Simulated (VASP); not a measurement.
# Mn (Im-3m) in VASP: single point with r2SCAN

Aim: the single point of Mn with r2SCAN.

Program: VASP 6.6.1. These are calculated values, not measurements. Logs are shortened: lines on timing, memory, paths and dates and some standing lists are left out, and cuts for length are marked.

## Step 1: The cell of the first run

It takes space group Im-3m (No. 229, cubic). Conventional cell: a = 3.166 Å, b = 3.166 Å, c = 3.166 Å, α = 90.00°, β = 90.00°, γ = 90.00°. Mn (site symmetry m-3m) has 14 Mn at 2.74 to 3.17 Å within 3.6 Å.

## Step 2: Single point, r2SCAN, collinear spin, ferromagnetic start

POSCAR reads:

```
Mn
1.0
   -1.5832347609      1.5832347609      1.5832347609
    1.5832347609     -1.5832347609      1.5832347609
    1.5832347609      1.5832347609     -1.5832347609
Mn
1
Direct
    0.0000000000      0.0000000000      0.0000000000
```

INCAR.step1 reads:

```
SYSTEM = Mn
PREC     = Accurate       ! precision mode
ENCUT    = 520            ! plane-wave cutoff, eV
ISMEAR   = 0              ! smearing method
SIGMA    = 0.1            ! smearing width, eV
LREAL    = .FALSE.        ! projectors in reciprocal space
LASPH    = .TRUE.         ! aspherical terms in the spheres
NELM     = 150            ! most SCF steps
ISPIN    = 2              ! spin polarisation
MAGMOM   = 4.22           ! initial moments
LMAXMIX  = 4              ! l up to which the mixer works
NBANDS   = 16             ! bands
GGA      = PE             ! functional
ALGO     = Normal         ! electronic algorithm
EDIFF    = 1E-4           ! SCF threshold, eV
LWAVE    = .TRUE.         ! write WAVECAR
LCHARG   = .FALSE.        ! write CHGCAR
```

INCAR.step2 reads:

```
SYSTEM = Mn
PREC     = Accurate       ! precision mode
ENCUT    = 520            ! plane-wave cutoff, eV
EDIFF    = 1E-6           ! SCF threshold, eV
ISMEAR   = 0              ! smearing method
SIGMA    = 0.1            ! smearing width, eV
LREAL    = .FALSE.        ! projectors in reciprocal space
LASPH    = .TRUE.         ! aspherical terms in the spheres
NELM     = 150            ! most SCF steps
ALGO     = Normal         ! electronic algorithm
ISIF     = 2              ! what is computed and relaxed
LWAVE    = .FALSE.        ! write WAVECAR
LCHARG   = .FALSE.        ! write CHGCAR
ISPIN    = 2              ! spin polarisation
MAGMOM   = 4.22           ! initial moments
LORBIT   = 11             ! projections on sites
LMAXMIX  = 4              ! l up to which the mixer works
METAGGA  = R2SCAN         ! meta-GGA
LMIXTAU  = .TRUE.       
NBANDS   = 16             ! bands
ISTART   = 1
```

KPOINTS reads:

```
Automatic mesh
0
G
  18 18 18
  0 0 0
```

Potentials or basis: VASP PAW PBE potentials, release 64 (Mn_pv).

Run with:

```bash
> cat potpaw_PBE.64/Mn_pv/POTCAR > POTCAR
> cp INCAR.step1 INCAR
> mpirun -np 1 vasp_std > vasp.out
> cp INCAR.step2 INCAR
> mpirun -np 1 vasp_std > vasp.out
```

OUTCAR:

```text
SYSTEM = Mn
   PREC = Accurate
   ENCUT = 520
   EDIFF = 1E-6
   ISMEAR = 0
   LREAL = .FALSE.
   LASPH = .TRUE.
   NELM = 150
   ISIF = 2
   ISPIN = 2
   LORBIT = 11
   METAGGA = R2SCAN
   ISTART = 1

 ion  position               nearest neighbor table
   1  0.000  0.000  0.000-

  LATTYP: Found a body centered cubic cell.
 ALAT       =     3.1664695218

  Lattice vectors:

 A1 = (  -1.5832347609,   1.5832347609,   1.5832347609)
 A2 = (   1.5832347609,  -1.5832347609,   1.5832347609)
 A3 = (   1.5832347609,   1.5832347609,  -1.5832347609)

Analysis of symmetry for initial positions (statically):
=====================================================================
 Subroutine PRICEL returns:
 Original cell was already a primitive cell.

 Routine SETGRP: Setting up the symmetry group for a
 body centered cubic supercell.

 Subroutine GETGRP returns: Found 48 space group operations
 (whereof 48 operations were pure point group operations)
 out of a pool of 48 trial point group operations.

The static configuration has the point symmetry O_h .

Analysis of symmetry for dynamics (positions and initial velocities):
=====================================================================
 Subroutine PRICEL returns:
 Original cell was already a primitive cell.

 Routine SETGRP: Setting up the symmetry group for a
 body centered cubic supercell.

 Subroutine GETGRP returns: Found 48 space group operations
 (whereof 48 operations were pure point group operations)
 out of a pool of 48 trial point group operations.

The dynamic configuration has the point symmetry O_h .

Analysis of structural, dynamic, and magnetic symmetry:
=====================================================================
 Subroutine PRICEL returns:
 Original cell was already a primitive cell.

 Routine SETGRP: Setting up the symmetry group for a
 body centered cubic supercell.

 Subroutine GETGRP returns: Found 48 space group operations
 (whereof 48 operations were pure point group operations)
 out of a pool of 48 trial point group operations.

The overall configuration has the point symmetry O_h .

 Subroutine INISYM returns: Found 48 space group operations
 (whereof 48 operations are pure point group operations),
 and found     1 'primitive' translations

----------------------------------------------------------------------------------------

                                     Primitive cell

  volume of cell :      15.8743

  direct lattice vectors                    reciprocal lattice vectors
    -1.583234761  1.583234761  1.583234761     0.000000000  0.315809135  0.315809135
     1.583234761 -1.583234761  1.583234761     0.315809135  0.000000000  0.315809135
     1.583234761  1.583234761 -1.583234761     0.315809135  0.315809135  0.000000000

  length of vectors
     2.742243046  2.742243046  2.742243046     0.446621562  0.446621562  0.446621562

  position of ions in fractional coordinates (direct lattice)
     0.000000000  0.000000000  0.000000000

  ion indices of the primitive-cell ions
   primitive index   ion index
                 1           1

----------------------------------------------------------------------------------------

 KPOINTS: Automatic mesh

Automatic generation of k-mesh.
 Grid dimensions read from file:
 generate k-points for:   18   18   18

 Generating k-lattice:

  Cartesian coordinates                     Fractional coordinates (reciprocal lattice)
     0.000000000  0.017544952  0.017544952     0.055555556  0.000000000  0.000000000
     0.017544952  0.000000000  0.017544952     0.000000000  0.055555556  0.000000000
     0.017544952  0.017544952  0.000000000     0.000000000  0.000000000  0.055555556

  Length of vectors
     0.024812309  0.024812309  0.024812309

  Shift w.r.t. Gamma in fractional coordinates (k-lattice)
     0.000000000  0.000000000  0.000000000

 Subroutine IBZKPT returns following result:
 ===========================================

 Found    195 irreducible k-points:

 Following reciprocal coordinates:
            Coordinates               Weight
  0.000000  0.000000  0.000000      1.000000
  0.055556  0.000000  0.000000     12.000000
  0.111111  0.000000  0.000000     12.000000
  0.166667  0.000000  0.000000     12.000000
  0.222222  0.000000  0.000000     12.000000
  0.277778  0.000000  0.000000     12.000000
[... 16 lines left out ...]
  0.333333  0.111111  0.000000     48.000000
  0.388889  0.111111  0.000000     48.000000
 [... further k-points ...]
   k-points           NKPTS =    195   k-points in BZ     NKDIM =    195   number of bands    NBANDS=     16
   number of dos      NEDOS =    301   number of ions     NIONS =      1
   total plane-waves  NPLWV =   8000
   dimension x,y,z NGX =    20 NGY =   20 NGZ =   20
   dimension x,y,z NGXF=    40 NGYF=   40 NGZF=   40
   ions per type =               1
   NGX,Y,Z   is equivalent  to a cutoff of  12.12, 12.12, 12.12 a.u.
   NGXF,Y,Z  is equivalent  to a cutoff of  24.25, 24.25, 24.25 a.u.
 SYSTEM =  Mn
   PREC   = accura    normal or accurate (medium, high low for compatibility)
   ISTART =      1    job   : 0-new  1-cont  2-samecut
   ICHARG =      0    charge: 1-file 2-atom 10-const
   ISPIN  =      2    spin polarized calculation?
   LNONCOLLINEAR =      F non collinear calculations
   LSORBIT =      F    spin-orbit coupling
   LASPH  =      T    aspherical Exc in radial PAW
   ENCUT  =  520.0 eV  38.22 Ry    6.18 a.u.   5.10  5.10  5.10*2*pi/ulx,y,z
   NELM   =    150;   NELMIN=  2; NELMDL=  0     # of ELM steps
   EDIFF  = 0.1E-05   stopping-criterion for ELM
   LREAL  =      F    real-space projection
   EDIFFG = 0.1E-04   stopping-criterion for IOM
   NSW    =      0    number of steps for IOM
   IBRION =     -1    ionic relax: 0-MD 1-quasi-New 2-CG
   NFREE  =      0    steps in history (QN), initial steepest desc. (CG)
   ISIF   =      2    stress and relaxation
   ISYM   =      2    0-nonsym 1-usesym 2-fastsym
   POTIM  = 0.5000    time-step for ionic-motion
   TEBEG  =    0.0;   TEEND  =   0.0 temperature during run
   PSTRESS=    0.0 pullay stress
   NELECT =      13.0000    total number of electrons
   NUPDOWN=      -1.0000    fix difference up-down
   EMIN   =  10.00;   EMAX   =-10.00  energy-range for DOS
   EFERMI =   0.00;   METHOD = LEGACY
   ISMEAR =     0;   SIGMA  =   0.10  broadening in eV -4-tet -1-fermi 0-gaus
   EFERMI_NEDOS =   21; number of points for ismear=-14 and -15
   IALGO  =     38    algorithm
   IMIX   =      4    mixing-type and parameters
     AMIX     =   0.40;   BMIX     =  1.00
     AMIX_MAG =   1.60;   BMIX_MAG =  1.00
  volume/ion in A,a.u.               =      15.87       107.13
  Fermi-wavevector in a.u.,A,eV,Ry     =   1.531642  2.894384 31.918283  2.345928
  Thomas-Fermi vector in A             =   2.638958
   LORBIT       =     11    0 simple, 1 ext, 2 COOP (PROOUT), +10 PAW based schemes
   METAGGA = R2SCAN    functional components
   LHFCALC =     F    Hartree Fock is set to
   AEXX    =    0.0000 exact exchange contribution
   IVDW    =     0    specifies the selected vdW correction
   LEPSILON=     F    determine dielectric tensor
   LRPA    =     F    only Hartree local field effects (RPA)
 spin polarized calculation
 Gauss-broadening in eV      SIGMA  =   0.10
  energy-cutoff  :      520.00
  volume of cell :       15.87
 maximum number of plane-waves:       440
   NGX = 11   NGY = 11   NGZ = 11

 number of electron      13.0000018 magnetization       3.8934248

 Free energy of the ion-electron system (eV)
  ---------------------------------------------------
  ext. energy  EPLUGINS =         0.00000000
  ---------------------------------------------------
  free energy    TOTEN  =       -14.58015675 eV

  energy without entropy =      -14.57635164  energy(sigma->0) =      -14.57825419

 E-fermi :   6.6770     XC(G=0): -12.7162

 val. band max:        6.6635914009   @ k =  -0.2778   0.4444   0.1111
 cond. band min:       6.6806926614   @ k =  -0.3889   0.3889   0.1667
 fundamental gap:      0.0171012605
 Fermi energy:         6.6770215376

 spin component 1

 k-point     1 :       0.0000    0.0000    0.0000
  band No.  band energies     occupation
      1     -45.2009      1.00000
      2     -45.2008      1.00000
      3     -45.2008      1.00000
      4      -1.1964      1.00000
      5       3.6230      1.00000
      6       3.6230      1.00000
[... 8 lines left out ...]
     15      32.0220      0.00000
     16      32.0223      0.00000

 k-point     2 :       0.0556    0.0000    0.0000
  band No.  band energies     occupation
      1     -45.2069      1.00000
      2     -45.2030      1.00000
      3     -45.2008      1.00000
      4      -1.0917      1.00000
      5       3.5988      1.00000
      6       3.6229      1.00000
[... 8 lines left out ...]
     15      30.5897      0.00000
     16      31.6816      0.00000
[... 387 lines left out ...]
      5       2.9830      1.00000
      6       4.1269      1.00000
[... 8 lines left out ...]
     15      31.7039      0.00000
     16      32.7086      0.00000

 k-point    24 :       0.3889    0.1111    0.0000
  band No.  band energies     occupation
      1     -45.3869      1.00000
      2     -45.2746      1.00000
      3     -45.2083      1.00000
      4       2.0235      1.00000
      5       2.9254      1.00000
      6       4.4235      1.00000
[... 8 lines left out ...]
     15      31.8550      0.00000
     16      33.0962      0.00000

 [... further k-points ...]

 spin component 2

 k-point     1 :       0.0000    0.0000    0.0000
  band No.  band energies     occupation
      1     -39.7287      1.00000
      2     -39.7284      1.00000
      3     -39.7284      1.00000
      4      -1.0897      1.00000
      5       8.7149      0.00000
      6       8.7151      0.00000
[... 8 lines left out ...]
     15      35.4594      0.00000
     16      35.4594      0.00000

 k-point     2 :       0.0556    0.0000    0.0000
  band No.  band energies     occupation
      1     -39.7364      1.00000
      2     -39.7309      1.00000
      3     -39.7284      1.00000
      4      -0.9802      1.00000
      5       8.6729      0.00000
      6       8.6979      0.00000
[... 8 lines left out ...]
     15      33.7694      0.00000
     16      33.9907      0.00000
[... 387 lines left out ...]
      5       6.8328      0.01379
      6       7.5485      0.00000
[... 8 lines left out ...]
     15      34.2987      0.00000
     16      39.3636      0.00000

 k-point    24 :       0.3889    0.1111    0.0000
  band No.  band energies     occupation
      1     -39.9638      1.00000
      2     -39.8154      1.00000
      3     -39.7401      1.00000
      4       4.4548      1.00000
      5       6.5085      0.99141
      6       7.4485      0.00000
[... 8 lines left out ...]
     15      34.6946      0.00000
     16      40.1025      0.00000

 [... further k-points ...]

------------------------ aborting loop because EDIFF is reached ----------------------------------------

  FORCE on cell =-STRESS in cart. coord.  units (eV):
  Direction    XX          YY          ZZ          XY          YZ          ZX
  --------------------------------------------------------------------------------------
  -------------------------------------------------------------------------------------
  Total        0.0056870      0.0056870      0.0056870      0.0000000      0.0000000     -0.0000000
  in kB        0.5739782      0.5739782      0.5739782      0.0000000      0.0000000     -0.0000000
  external PRESSURE =       0.5739782 kB  Pullay stress =       0.0000000 kB

 VOLUME and BASIS-vectors are now :
 -----------------------------------------------------------------------------
  energy-cutoff  :      520.00
  volume of cell :       15.87
      direct lattice vectors                 reciprocal lattice vectors
    -1.583234761  1.583234761  1.583234761     0.000000000  0.315809135  0.315809135
     1.583234761 -1.583234761  1.583234761     0.315809135  0.000000000  0.315809135
     1.583234761  1.583234761 -1.583234761     0.315809135  0.315809135  0.000000000

 POSITION                                       TOTAL-FORCE (eV/Angst)
 -----------------------------------------------------------------------------------
      0.00000      0.00000      0.00000         0.000000     -0.000000     -0.000000
 -----------------------------------------------------------------------------------
    total drift:                                0.000000     -0.000000      0.000000

  FREE ENERGIE OF THE ION-ELECTRON SYSTEM (eV)
  ---------------------------------------------------
  free  energy   TOTEN  =       -14.5801567495 eV

  energy  without entropy=      -14.5763516359  energy(sigma->0) =      -14.57825419

 total charge

# of ion       s       p       d       tot
------------------------------------------
    1        0.341   6.232   4.911  11.484

 magnetization (x)

# of ion       s       p       d       tot
------------------------------------------
    1       -0.004  -0.024   3.891   3.864
```

It took 7.4 min on 1 thread of Intel Xeon 8259CL, shared host; peak memory 0.19 GiB.

What came out:

```
Free energy                                           : -14.5802 eV
Pressure                                              : 0.1 GPa
Net moment                                            : 3.89 μB per cell
Site moments                                          : Mn +3.86 μB
Valence electrons inside the program's atomic spheres : Mn 11.48
```

Caveat: the PAW data sets were made with another functional, which shifts forces and pressure a little.
